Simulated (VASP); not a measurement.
Mg3Sb2, 5 atoms in the cell. The structure is trigonal, space group P-3m1 (No. 164). Conventional cell: a = 4.488 Å, b = 4.488 Å, c = 7.096 Å, α = 90.00°, β = 90.00°, γ = 120.00°. Within 3.6 Å of Sb (site symmetry 3m) lie 7 Mg at 2.76 to 3.08 Å. Within 4.1 Å of Mg (site symmetry -3m) lie 6 Sb at 3.08 Å and 6 Mg at 3.69 Å. Within 3.6 Å of Mg (site symmetry 3m) lie 4 Sb at 2.76 to 2.80 Å and 3 Mg at 3.18 Å.  This cell differs from its parent crystal: volume scaled by 0.94.

| Item | Value |
| --- | --- |
| Program | VASP 6.6.1 |
| Task | single point |
| Functional | PBEsol |
| Potentials or basis | VASP PAW PBE potentials, release 64 (Sb, Mg) |
| Cutoff | 600 eV |
| k mesh | 7 × 7 × 4 |
| Occupations | fermi-dirac, width 0.05 eV |
| Spin | no spin polarisation |
| Dipole correction | no |
| Further INCAR settings | ALGO = Normal; EDIFF = 1e-06; NBANDS = 16 |

Potentials or basis: VASP PAW PBE potentials, release 64 (Sb, Mg).

Command:

```bash
$ cat potpaw_PBE.64/Sb/POTCAR potpaw_PBE.64/Mg/POTCAR > POTCAR
$ mpirun -np 1 vasp_std > vasp.out
```

Hardware: 1 thread of Intel(R) Xeon(R) Platinum 8175M CPU @ 2.50GHz (Skylake/Cascade Lake), on a shared host.

Question: How long does it take, and how much memory?

Answer: It took 57 s on 1 thread of Intel(R) Xeon(R) Platinum 8175M CPU @ 2.50GHz (Skylake/Cascade Lake), with other jobs on the host, peak memory 0.29 GiB. Counts: scf iterations 12, k points 28.
